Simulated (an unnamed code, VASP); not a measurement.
TiN: VASP beside the unnamed code

```
CELL_PARAMETERS angstrom
0.00000 2.11250 2.11250
2.11250 0.00000 2.11250
2.11250 2.11250 0.00000
ATOMIC_POSITIONS crystal
Ti 0.00000 0.00000 0.00000
N 0.50000 0.50000 0.50000
```

Alike in both runs: task single point; functional r2SCAN; k mesh 8 × 8 × 8; occupations gaussian, width 0.03 eV; collinear spin; Hubbard terms Ti d U = 3.0 eV.

```csv
,VASP,unnamed code
version,VASP 6.6.1,unnamed code
potentials or method,"VASP PAW PBE potentials, release 64 (Ti_sv, N_h)","PAW, plane waves, scalar-relativistic"
plane-wave cutoff (eV),1460,500
valence electrons in the cell,17,17
```

The unnamed code gave:

```
pressure (GPa)                                                : 7.2
net moment per atom (μB)                                      : 0.17
size of the moment on the site where the two differ most (μB) : 0.24
```

Problem. Which values does VASP return?

Solution. Pressure (GPa): 13.0; net moment per atom (μB): 0.09; size of the moment on the site where the two differ most (μB): 0.15.

VASP's potentials were made for PBE, not for r2SCAN. Site moments also hang on the region over which each program counts them. The programs project onto different local orbitals, so the same U acts differently, and such runs can settle in different states. The unnamed code's warnings: filled band counts differ across k points, stability check not made.

How long it took:

- unnamed code: 4.3 s of wall time on 2 threads of an Arm Neoverse V1, started by `dft run input.yaml --threads 2 --pin off --max-ram 5120MiB --backend cpu --events-out ev --progress --plain --runs-dir out`.

Each time is that of a single run on a shared host, so it is rough. A run may also have computed things that aren't shown. The unnamed code was a development build.
